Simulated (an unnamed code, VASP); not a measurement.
## One calculation of BaF2, two programs

```xyz
3
Lattice="0.0000 3.0341 3.0341 3.0341 0.0000 3.0341 3.0341 3.0341 0.0000" Properties=species:S:1:pos:R:3 pbc="T T T"
Ba    0.0000    0.0000    0.0000
F     1.5171    1.5171    1.5171
F     4.5512    4.5512    4.5512
```

Alike in both runs: task single point; functional r2SCAN; k mesh 6 × 6 × 6; occupations gaussian, width 0.02 eV; no spin polarisation.

|  | VASP | unnamed code |
| --- | --- | --- |
| version | VASP 6.6.1 | unnamed code |
| potentials or method | VASP PAW PBE potentials, release 64 (Ba_sv, F_h) | scalar-relativistic, plane waves, PAW |
| plane-wave cutoff (eV) | 1490 | 500 |
| valence electrons in the cell | 24 | 24 |

The unnamed code gave:

| Item | Value |
| --- | --- |
| gap on the k mesh at the Fermi level (eV) | 7.71 |
| least direct gap on the mesh (eV) | 7.82 |
| pressure (GPa) | 4.4 |

Q: Estimate VASP's values.

A: gap on the k mesh at the Fermi level (eV): 7.63; least direct gap on the mesh (eV): 7.73; pressure (GPa): 5.7.

VASP's potentials were made for PBE, not for r2SCAN.

Neither program's run includes spin-orbit coupling.

Cost of the runs:

- unnamed code: 1.8 s of wall time on 2 threads of an Arm Neoverse V1, started by `dft run input.yaml --threads 2 --pin off --max-ram 5120MiB --backend cpu --events-out ev --progress --plain --runs-dir out`.

Each time is that of a single run on a host shared with other jobs, which can slow it. A time includes anything else that the run computed. The unnamed code was a development build. These times show the scale of the cost.
